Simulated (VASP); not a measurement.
A run of VASP 6.6.1 is set up as follows.

The input INCAR:

```
PREC = Accurate
ENCUT = 600
EDIFF = 1E-6
ISMEAR = -1
SIGMA = 0.5
LREAL = False
LASPH = True
NELM = 120
ALGO = Normal
ISIF = 2
LWAVE = False
LCHARG = True
GGA = PE
LELF = True
LVHAR = True
NBANDS = 12
GGA_COMPAT = False
```

KPOINTS

```
regular mesh
0
Gamma
  18 18 18
```

POSCAR

```
Cu
1.0
    0.0000000000      1.8237321169      1.8237321169
    1.8237321169      0.0000000000      1.8237321169
    1.8237321169      1.8237321169      0.0000000000
Cu
1
Direct
    0.0000000000      0.0000000000      0.0000000000
```

Potentials or basis: VASP PAW PBE potentials, release 64 (Cu).

Run with:

```sh
$ cat potpaw_PBE.64/Cu/POTCAR > POTCAR
$ mpirun -np 1 vasp_std > vasp.out
```

(1) Predict the pressure.

(2) Estimate the band gap on the k mesh.

Results:

(1) 0.7 GPa.

(2) zero (an odd number of electrons rules out a gap without spin polarisation).

Caveat: so wide a smearing shifts energies and pressures.

Time and hardware: the PBE single point behind this took 23 s (wall time) on one MPI rank of Intel Xeon 8481C. The host was shared with other jobs, which can slow a run.
